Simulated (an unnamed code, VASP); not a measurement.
# Sc3Al2 in VASP and in the unnamed code

The input INCAR:

```
ALGO = Fast ; EDIFF = 1E-7
EDIFFG = -0.04 ; ENCUT = 600
GGA = PE ; IBRION = 2
ISIF = 3 ; ISMEAR = 0
LASPH = T ; LCHARG = F
LREAL = F ; LWAVE = F
NELM = 80 ; NSW = 90
PREC = Accurate ; SIGMA = 0.1
```

Contents of KPOINTS:

```
k-points
0
Gamma
  4 4 4
```

POSCAR

```
Sc3Al2
1.0
    7.3197745900     -2.5356443000      0.0000000000
    7.3197745900      2.5356443000      0.0000000000
    0.0000000000      0.0000000000      4.6659859100
Sc Al
6 4
Direct
    0.8333333300      0.1666666700      0.2500000000
    0.4333333300      0.7666666700      0.2500000000
    0.2333333300      0.5666666700      0.2500000000
    0.1666666700      0.8333333300      0.7500000000
    0.7666666700      0.4333333300      0.7500000000
    0.5666666700      0.2333333300      0.7500000000
    0.0333333300      0.3666666700      0.2500000000
    0.6333333300      0.9666666700      0.2500000000
    0.3666666700      0.0333333300      0.7500000000
    0.9666666700      0.6333333300      0.7500000000
```

Input for the unnamed code:

```yaml
crystal:
  lattice:
    - [7.31977459, -2.5356443, 0.0]
    - [7.31977459, 2.5356443, 0.0]
    - [0.0, 0.0, 4.66598591]
  atoms:
    - { symbol: Sc, position: [0.83333333, 0.16666667, 0.25] }
    - { symbol: Sc, position: [0.43333333, 0.76666667, 0.25] }
    - { symbol: Sc, position: [0.23333333, 0.56666667, 0.25] }
    - { symbol: Sc, position: [0.16666667, 0.83333333, 0.75] }
    - { symbol: Sc, position: [0.76666667, 0.43333333, 0.75] }
    - { symbol: Sc, position: [0.56666667, 0.23333333, 0.75] }
    - { symbol: Al, position: [0.03333333, 0.36666667, 0.25] }
    - { symbol: Al, position: [0.63333333, 0.96666667, 0.25] }
    - { symbol: Al, position: [0.36666667, 0.03333333, 0.75] }
    - { symbol: Al, position: [0.96666667, 0.63333333, 0.75] }
basis:
  ecutwfc: 420
kpoints:
  mp_grid: { grid: [4, 4, 4] }
hamiltonian:
  xc: pbe
scf:
  occupations: { method: gaussian, width: 0.1 }
  lower_state_search: "off"
output:
  forces: true
  stress: true
  eigenvalues: true
relax:
  adjacent_minimum: "off"
  f_tol: 0.04
  max_steps: 70
  cell: { stress_tol: 0.4 }
```

Alike in both runs: task relaxation of cell and atoms; functional PBE; k mesh 4 × 4 × 4; occupations gaussian, width 0.1 eV; no spin polarisation.

|  | VASP | unnamed code |
| --- | --- | --- |
| version | VASP 6.6.1 | unnamed code |
| potentials or method | VASP PAW PBE potentials, release 64 (Sc_sv, Al), cutoff 600 eV | scalar-relativistic, plane waves, PAW |
| valence electrons in the cell | 78 | 78 |

```tsv
	VASP	unnamed code	unnamed code less VASP
gap on the k mesh at the Fermi level, each at its own relaxed structure (eV)	none	none	-
relaxed volume (Å³/atom)	21.09	21.01	-0.072
relaxed length of the cell vector where the two differ most in proportion (Å)	4.926	4.922	-0.0035
```

A gap of «none» marks a metal or a gap that the smearing closes.

Noted on VASP's run: the volume moved by over 15 %.

Run times:

|  | VASP | unnamed code |
| --- | --- | --- |
| wall time | not given | 149 s |
| run on | 1 core | 1 thread |
| processor | Intel Xeon 6975P-C (Granite Rapids) | Intel Xeon at 2.5 GHz (Skylake/Cascade Lake) |
| launch command | `mpirun -np 1 vasp_std > vasp.out` | `dft run input.yaml --threads 1 --pin off --max-ram 2560MiB --backend cpu --events-out ev --progress --plain --runs-dir out` |

Each time is that of a single run on a shared host, so it is rough. The unnamed code's time covers its whole relaxation, of 5 steps. The unnamed code was a development build.
